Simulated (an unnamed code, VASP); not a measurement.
## One calculation of SiC, two programs

File INCAR:

```
SYSTEM = SiC
PREC = Accurate ; ENCUT = 520
EDIFF = 1E-7 ; ISMEAR = 0
SIGMA = 0.05 ; LREAL = .False.
LASPH = .True. ; NELM = 100
ALGO = Normal ; ISIF = 2
LWAVE = .False. ; LCHARG = .False.
GGA = PE ; NBANDS = 26
```

The input KPOINTS:

```
Automatic mesh
0
Gamma
  10 10 3
  0 0 0
```

Contents of POSCAR:

```
SiC
1.0
   -3.0941201809      0.0000000000      0.0000000000
   -1.5470600905     -2.6795866790      0.0000000000
   -0.6188240362      0.0000000000     10.1293391998
Si C
4 4
Direct
    0.5478578291      0.6666666667      0.5940441877
    0.3145244958      0.3333333333      0.0940441877
    0.9311800887      1.0000000000      0.3440995566
    0.8311800887      1.0000000000      0.8440995566
    0.5854651775      0.6666666667      0.4060074460
    0.1521318441      0.3333333333      0.9060074460
   -0.0313295619      0.0000000000      0.1566478097
   -0.1313295619      0.0000000000      0.6566478097
```

Input for the unnamed code:

```yaml
crystal:
  lattice:
    - [-3.0941201809, 0.0, 0.0]
    - [-1.5470600905, -2.679586679, 0.0]
    - [-0.6188240362, 0.0, 10.1293391998]
  atoms:
    - { symbol: Si, position: [0.5478578291, 0.6666666667, 0.5940441877] }
    - { symbol: Si, position: [0.3145244958, 0.3333333333, 0.0940441877] }
    - { symbol: Si, position: [0.9311800887, 1.0, 0.3440995566] }
    - { symbol: Si, position: [0.8311800887, 1.0, 0.8440995566] }
    - { symbol: C, position: [0.5854651775, 0.6666666667, 0.406007446] }
    - { symbol: C, position: [0.1521318441, 0.3333333333, 0.906007446] }
    - { symbol: C, position: [-0.0313295619, 0.0, 0.1566478097] }
    - { symbol: C, position: [-0.1313295619, 0.0, 0.6566478097] }
basis:
  ecutwfc: 420
kpoints:
  mp_grid: { grid: [10, 10, 3] }
hamiltonian:
  xc: pbe
scf:
  occupations: { method: gaussian, width: 0.05 }
output:
  forces: true
  stress: true
  eigenvalues: true
```

Alike in both runs: task single point; functional PBE; k mesh 10 × 10 × 3; occupations gaussian, width 0.05 eV; no spin polarisation.

|  | VASP | unnamed code |
| --- | --- | --- |
| version | VASP 6.6.1 | unnamed code |
| potentials or method | VASP PAW PBE potentials, release 64 (Si, C) | scalar-relativistic, plane waves, PAW |
| plane-wave cutoff (eV) | 520 | 420 |
| valence electrons in the cell | 32 | 32 |

|  | VASP | unnamed code | unnamed code less VASP |
| --- | --- | --- | --- |
| gap on the k mesh at the Fermi level (eV) | 1.30 | 1.31 | +0.002 |
| least direct gap on the mesh (eV) | 2.50 | 2.50 | +0.003 |
| pressure (GPa) | -0.7 | -0.6 | +0.04 |
| traceless stress, the component that is largest in VASP (GPa) | 8.16 | 8.14 | -0.022 |
| rms of the force components (eV/Å) | 0.452 | 0.452 | -0.0002 |

Atom by atom the forces differ by 0.002 eV/Å (rms over components). The functional is the same, so the differences come from potentials, cutoffs and numerics.

Cost of the runs:

- unnamed code: 10 s of wall time on 2 threads of an Arm Neoverse V2, started by `dft run input.yaml --threads 2 --pin off --max-ram 5120MiB --backend cpu --events-out ev --progress --plain --runs-dir out`.

Each run was timed once on a shared host, so it is rough. A run may also have computed things that aren't shown. The unnamed code was a development build.
